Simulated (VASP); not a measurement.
# Ru (Cmcm) in VASP: single point with r2SCAN

Aim: the single point of Ru with r2SCAN.

Program: VASP 6.6.1. These are calculated values, not measurements. Logs are shortened: lines on timing, memory, paths and dates and some standing lists are left out, and cuts for length are marked.

## 1. The cell of the first run

The typed cell holds 4 atoms: a = 2.702 Å, b = 4.264 Å, c = 4.683 Å, α = 90.00°, β = 90.00°, γ = 90.00°.

## 2. Single point, r2SCAN

File POSCAR:

```
Ru
1.0
    1.3512446492      2.3404243858      0.0000000000
    0.0000000000      0.0000000000      4.2637759568
    4.0554234128     -2.3413997992      0.0000000000
Ru
4
Direct
    0.5000000000      0.7500000000      0.1669814559
    0.0000000000      0.7500000000      0.6669814559
    0.5000000000      0.2500000000      0.8330185441
    0.0000000000      0.2500000000      0.3330185441
```

File INCAR.step1:

```
SYSTEM = Ru
  ALGO = Normal
  EDIFF = 1E-5
  ENCUT = 550
  GGA = PE
  GGA_COMPAT = .FALSE.
  ISMEAR = 0
  LASPH = .TRUE.
  LCHARG = .FALSE.
  LREAL = .FALSE.
  LWAVE = .TRUE.
  NBANDS = 36
  NELM = 120
  PREC = Accurate
  SIGMA = 0.1
```

File INCAR.step2:

```
SYSTEM = Ru
  ALGO = Normal
  EDIFF = 1E-6
  ENCUT = 550
  GGA_COMPAT = .FALSE.
  ISIF = 2
  ISMEAR = 0
  ISTART = 1
  LASPH = .TRUE.
  LCHARG = .TRUE.
  LELF = .TRUE.
  LMIXTAU = .TRUE.
  LREAL = .FALSE.
  LVHAR = .TRUE.
  LWAVE = .FALSE.
  METAGGA = R2SCAN
  NBANDS = 36
  NELM = 120
  PREC = Accurate
  SIGMA = 0.1
```

File KPOINTS:

```
k-points
0
G
  16 10 10
  0 0 0
```

Potentials or basis: VASP PAW PBE potentials, release 64 (Ru_pv).

Launch:

```console
> cat potpaw_PBE.64/Ru_pv/POTCAR > POTCAR
> cp INCAR.step1 INCAR
> mpirun -np 1 vasp_std > vasp.out
> cp INCAR.step2 INCAR
> mpirun -np 1 vasp_std > vasp.out
```

OUTCAR:

```text
SYSTEM = Ru
   EDIFF = 1E-6
   ENCUT = 550
   ISIF = 2
   ISMEAR = 0
   ISTART = 1
   LASPH = .TRUE.
   LREAL = .FALSE.
   METAGGA = R2SCAN
   NELM = 120
   PREC = Accurate

 ion  position               nearest neighbor table
   1  0.500  0.750  0.167-   4 2.64   4 2.64   4 2.64   4 2.64   3 2.64   3 2.64   2 2.70   2 2.70
                             2 2.70   2 2.70
   2  0.000  0.750  0.667-   3 2.64   3 2.64   3 2.64   3 2.64   4 2.64   4 2.64   1 2.70   1 2.70
                             1 2.70   1 2.70
   3  0.500  0.250  0.833-   2 2.64   2 2.64   2 2.64   2 2.64   1 2.64   1 2.64   4 2.70   4 2.70
                             4 2.70   4 2.70
   4  0.000  0.250  0.333-   1 2.64   1 2.64   1 2.64   1 2.64   2 2.64   2 2.64   3 2.70   3 2.70
                             3 2.70   3 2.70

  LATTYP: Found a simple orthorhombic cell.
 ALAT       =     2.7024892983
 B/A-ratio  =     1.5777216803
 C/A-ratio  =     1.7327726704

  Lattice vectors:

 A1 = (   1.3512446492,   2.3404243858,   0.0000000000)
 A2 = (   0.0000000000,   0.0000000000,   4.2637759568)
 A3 = (   4.0554234128,  -2.3413997992,   0.0000000000)

Analysis of symmetry for initial positions (statically):
=====================================================================
 Subroutine PRICEL returns following result:

  LATTYP: Found a base centered orthorhombic cell.
 ALAT       =     2.7024892983
 B/A-ratio  =     1.7327726704
 C/A-ratio  =     1.5777216803

  Lattice vectors:

 A1 = (   2.7033340310,  -0.0004877067,   0.0000000000)
 A2 = (  -1.3520893818,   2.3409120925,   0.0000000000)
 A3 = (   0.0000000000,   0.0000000000,   4.2637759568)

   2 primitive cells build up your supercell.

 Routine SETGRP: Setting up the symmetry group for a
 simple orthorhombic supercell.

 Subroutine GETGRP returns: Found  8 space group operations
 (whereof  4 operations were pure point group operations)
 out of a pool of  8 trial point group operations.

The static configuration has the point symmetry C_2h.
 The point group associated with its full space group is D_2h.

Analysis of symmetry for dynamics (positions and initial velocities):
=====================================================================
 Subroutine PRICEL returns following result:

  LATTYP: Found a base centered orthorhombic cell.
 ALAT       =     2.7024892983
 B/A-ratio  =     1.7327726704
 C/A-ratio  =     1.5777216803

  Lattice vectors:

 A1 = (   2.7033340310,  -0.0004877067,   0.0000000000)
 A2 = (  -1.3520893818,   2.3409120925,   0.0000000000)
 A3 = (   0.0000000000,   0.0000000000,   4.2637759568)

   2 primitive cells build up your supercell.

 Routine SETGRP: Setting up the symmetry group for a
 simple orthorhombic supercell.

 Subroutine GETGRP returns: Found  8 space group operations
 (whereof  4 operations were pure point group operations)
 out of a pool of  8 trial point group operations.

The dynamic configuration has the point symmetry C_2h.
 The point group associated with its full space group is D_2h.

 Subroutine INISYM returns: Found  8 space group operations
 (whereof  4 operations are pure point group operations),
 and found     2 'primitive' translations

----------------------------------------------------------------------------------------

                                     Primitive cell

  volume of cell :      26.9795

  direct lattice vectors                    reciprocal lattice vectors
     2.703334031 -0.000487707  0.000000000     0.369952141  0.213680968  0.000000000
    -1.352089382  2.340912092  0.000000000     0.000077076  0.427228437  0.000000000
     0.000000000  0.000000000  4.263775957     0.000000000  0.000000000  0.234533899

  length of vectors
     2.703334075  2.703334075  4.263775957     0.427228444  0.427228444  0.234533899

  position of ions in fractional coordinates (direct lattice)
     0.666981456  0.333018544  0.750000000
     0.333018544  0.666981456  0.250000000

  ion indices of the primitive-cell ions
   primitive index   ion index
                 1           1
                 2           3

----------------------------------------------------------------------------------------

 KPOINTS: k-points

Automatic generation of k-mesh.
 Grid dimensions read from file:
 generate k-points for:   16   10   10

 Generating k-lattice:

  Cartesian coordinates                     Fractional coordinates (reciprocal lattice)
     0.011563413  0.020028419  0.000000000     0.062500000  0.000000000  0.000000000
     0.000000000  0.000000000  0.023453390     0.000000000  0.100000000  0.000000000
     0.018493753 -0.010677373  0.000000000     0.000000000  0.000000000  0.100000000

  Length of vectors
     0.023126826  0.023453390  0.021354747

  Shift w.r.t. Gamma in fractional coordinates (k-lattice)
     0.000000000  0.000000000  0.000000000

 Subroutine IBZKPT returns following result:
 ===========================================

 Found    324 irreducible k-points:

 Following reciprocal coordinates:
            Coordinates               Weight
  0.000000  0.000000  0.000000      1.000000
  0.062500  0.000000  0.000000      2.000000
  0.125000  0.000000  0.000000      2.000000
  0.187500  0.000000  0.000000      2.000000
  0.250000  0.000000  0.000000      2.000000
  0.312500  0.000000  0.000000      2.000000
[... 16 lines left out ...]
  0.250000  0.200000  0.000000      4.000000
  0.312500  0.200000  0.000000      4.000000
 [... further k-points ...]
   k-points           NKPTS =    324   k-points in BZ     NKDIM =    324   number of bands    NBANDS=     36
   number of dos      NEDOS =    301   number of ions     NIONS =      4
   total plane-waves  NPLWV =  31104
   dimension x,y,z NGX =    24 NGY =   36 NGZ =   36
   dimension x,y,z NGXF=    48 NGYF=   72 NGZF=   72
   ions per type =               4
   NGX,Y,Z   is equivalent  to a cutoff of  14.76, 14.04, 12.78 a.u.
   NGXF,Y,Z  is equivalent  to a cutoff of  29.53, 28.07, 25.56 a.u.
 SYSTEM =  Ru
   PREC   = accura    normal or accurate (medium, high low for compatibility)
   ISTART =      1    job   : 0-new  1-cont  2-samecut
   ICHARG =      0    charge: 1-file 2-atom 10-const
   ISPIN  =      1    spin polarized calculation?
   LNONCOLLINEAR =      F non collinear calculations
   LSORBIT =      F    spin-orbit coupling
   LASPH  =      T    aspherical Exc in radial PAW
   ENCUT  =  550.0 eV  40.42 Ry    6.36 a.u.   5.17  8.15  8.95*2*pi/ulx,y,z
   NELM   =    120;   NELMIN=  2; NELMDL=  0     # of ELM steps
   EDIFF  = 0.1E-05   stopping-criterion for ELM
   LREAL  =      F    real-space projection
[... 7 lines left out ...]
   TEBEG  =    0.0;   TEEND  =   0.0 temperature during run
   PSTRESS=    0.0 pullay stress
   NELECT =      56.0000    total number of electrons
   NUPDOWN=      -1.0000    fix difference up-down
   EMIN   =  10.00;   EMAX   =-10.00  energy-range for DOS
   EFERMI =   0.00;   METHOD = LEGACY
   ISMEAR =     0;   SIGMA  =   0.10  broadening in eV -4-tet -1-fermi 0-gaus
   EFERMI_NEDOS =   21; number of points for ismear=-14 and -15
   IALGO  =     38    algorithm
   IMIX   =      4    mixing-type and parameters
     AMIX     =   0.40;   BMIX     =  1.00
     AMIX_MAG =   1.60;   BMIX_MAG =  1.00
  volume/ion in A,a.u.               =      13.49        91.03
  Fermi-wavevector in a.u.,A,eV,Ry     =   1.657485  3.132192 37.378681  2.747256
  Thomas-Fermi vector in A             =   2.745230
   LORBIT       =      0    0 simple, 1 ext, 2 COOP (PROOUT), +10 PAW based schemes
   METAGGA = R2SCAN    functional components
   LHFCALC =     F    Hartree Fock is set to
   AEXX    =    0.0000 exact exchange contribution
   IVDW    =     0    specifies the selected vdW correction
   LEPSILON=     F    determine dielectric tensor
   LRPA    =     F    only Hartree local field effects (RPA)
 non-spin polarized calculation
 Gauss-broadening in eV      SIGMA  =   0.10
  energy-cutoff  :      550.00
  volume of cell :       53.96
 maximum number of plane-waves:      1604
 NGX is ok and might be reduce to    24

 number of electron      55.9999989 magnetization

 Free energy of the ion-electron system (eV)
  ---------------------------------------------------
  ext. energy  EPLUGINS =         0.00000000
  ---------------------------------------------------
  free energy    TOTEN  =      -101.71701107 eV

  energy without entropy =     -101.70112765  energy(sigma->0) =     -101.70906936

 E-fermi :  12.8580     XC(G=0): -15.4544

 val. band max:       12.8568229392   @ k =   0.1250   0.0000   0.3000
 cond. band min:      12.8599948040   @ k =   0.1250   0.4000   0.1000
 fundamental gap:      0.0031718648
 Fermi energy:        12.8579781212

 k-point     1 :       0.0000    0.0000    0.0000
  band No.  band energies     occupation
      1     -32.2730      2.00000
      2     -32.0591      2.00000
      3     -31.8451      2.00000
      4     -31.7443      2.00000
      5     -31.5010      2.00000
      6     -31.3264      2.00000
[... 28 lines left out ...]
     35      17.0976      0.00000
     36      19.3050      0.00000

 k-point     2 :       0.0625    0.0000    0.0000
  band No.  band energies     occupation
      1     -32.2619      2.00000
      2     -32.0501      2.00000
      3     -31.8367      2.00000
      4     -31.7355      2.00000
      5     -31.5179      2.00000
      6     -31.3332      2.00000
[... 28 lines left out ...]
     35      17.2391      0.00000
     36      19.4367      0.00000

 k-point     3 :       0.1250    0.0000    0.0000
  band No.  band energies     occupation
      1     -32.2293      2.00000
      2     -32.0243      2.00000
      3     -31.8125      2.00000
      4     -31.7095      2.00000
      5     -31.5649      2.00000
      6     -31.3536      2.00000
[... 28 lines left out ...]
     35      17.6523      0.00000
     36      19.7221      0.00000
[... 742 lines left out ...]
 k-point    23 :       0.2500    0.2000    0.0000
  band No.  band energies     occupation
      1     -32.0481      2.00000
      2     -31.9753      2.00000
      3     -31.8563      2.00000
      4     -31.7775      2.00000
      5     -31.5009      2.00000
      6     -31.5005      2.00000
[... 28 lines left out ...]
     35      19.5664      0.00000
     36      20.3008      0.00000

 k-point    24 :       0.3125    0.2000    0.0000
  band No.  band energies     occupation
      1     -32.0092      2.00000
      2     -31.8953      2.00000
      3     -31.8544      2.00000
      4     -31.8516      2.00000
      5     -31.6376      2.00000
      6     -31.5581      2.00000
[... 28 lines left out ...]
     35      20.6250      0.00000
     36      20.6682      0.00000

 [... further k-points ...]

------------------------ aborting loop because EDIFF is reached ----------------------------------------

  FORCE on cell =-STRESS in cart. coord.  units (eV):
  Direction    XX          YY          ZZ          XY          YZ          ZX
  --------------------------------------------------------------------------------------
  -------------------------------------------------------------------------------------
  Total        0.5059355      0.5075605      0.5605573      0.0014072     -0.0000000      0.0000000
  in kB       15.0224865     15.0707351     16.6443446      0.0417845     -0.0000000      0.0000000
  external PRESSURE =      15.5791887 kB  Pullay stress =       0.0000000 kB

 VOLUME and BASIS-vectors are now :
 -----------------------------------------------------------------------------
  energy-cutoff  :      550.00
  volume of cell :       53.96
      direct lattice vectors                 reciprocal lattice vectors
     1.351244649  2.340424386  0.000000000     0.185014609  0.320454702  0.000000000
     0.000000000  0.000000000  4.263775957     0.000000000  0.000000000  0.234533899
     4.055423413 -2.341399799  0.000000000     0.184937533 -0.106773734  0.000000000

 POSITION                                       TOTAL-FORCE (eV/Angst)
 -----------------------------------------------------------------------------------
      1.35280      0.77924      3.19783        -0.000353      0.000204      0.000000
      2.70489     -1.56167      3.19783        -0.000353      0.000204      0.000000
      4.05387     -0.78022      1.06594         0.000353     -0.000204     -0.000000
      1.35053     -0.77973      1.06594         0.000353     -0.000204     -0.000000
 -----------------------------------------------------------------------------------
    total drift:                                0.000000     -0.000000      0.000000

  FREE ENERGIE OF THE ION-ELECTRON SYSTEM (eV)
  ---------------------------------------------------
  free  energy   TOTEN  =      -101.7170110689 eV

  energy  without entropy=     -101.7011276463  energy(sigma->0) =     -101.70906936
```

Run time: 35 min. Hardware: 1 thread of Intel Xeon 8259CL, shared host; peak memory 0.54 GiB.

Results:

```yaml
Free_energy: -101.7170 eV
Pressure: 1.6 GPa
Band_gap_on_the_k_mesh: zero (bands 28 and 29 overlap by 2.71 eV)
```

Caveat: the PAW data sets were made with another functional, which shifts forces and pressure a little.
